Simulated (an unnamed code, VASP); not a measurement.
# Two plane-wave programs on MgSe

```
CELL_PARAMETERS angstrom
0.00000 2.95500 2.95500
2.95500 0.00000 2.95500
2.95500 2.95500 0.00000
ATOMIC_POSITIONS crystal
Mg 0.00000 0.00000 0.00000
Se 0.25000 0.25000 0.25000
```

Alike in both runs: task single point; functional PBEsol; k mesh 6 × 6 × 6; occupations gaussian, width 0.1 eV; no spin polarisation.

|  | VASP | unnamed code |
| --- | --- | --- |
| version | VASP 6.6.1 | unnamed code |
| potentials or method | VASP PAW PBE potentials, release 64 (Mg, Se), cutoff 600 eV | scalar-relativistic, plane waves, PAW |
| valence electrons in the cell | 8 | 26 |

|  | VASP | unnamed code | unnamed code less VASP |
| --- | --- | --- | --- |
| gap on the k mesh at the Fermi level (eV) | 2.58 | 2.58 | -0.003 |
| least direct gap on the mesh (eV) | 2.58 | 2.58 | -0.003 |
| pressure (GPa) | 0.7 | 0.7 | -0.01 |

VASP's potentials were made for PBE, not for PBEsol. VASP's potentials hold 8 valence electrons a cell and the unnamed code's 26, so a difference there can come from the potentials and not from the codes.

How long it took:

|  | VASP | unnamed code |
| --- | --- | --- |
| wall time | not given | 0.45 s |
| run on | 1 core | 2 threads |
| processor | AMD EPYC 9R45 (Zen 5) | Intel Xeon 6975P-C (Granite Rapids) |
| launch command | `mpirun -np 1 vasp_std > vasp.out` | `dft run input.yaml --threads 2 --pin off --max-ram 5120MiB --backend cpu --events-out ev --progress --plain --runs-dir out` |

Each time is that of a single run on a host shared with other jobs, which can slow it. A time includes anything else that the run computed. The unnamed code was a development build.
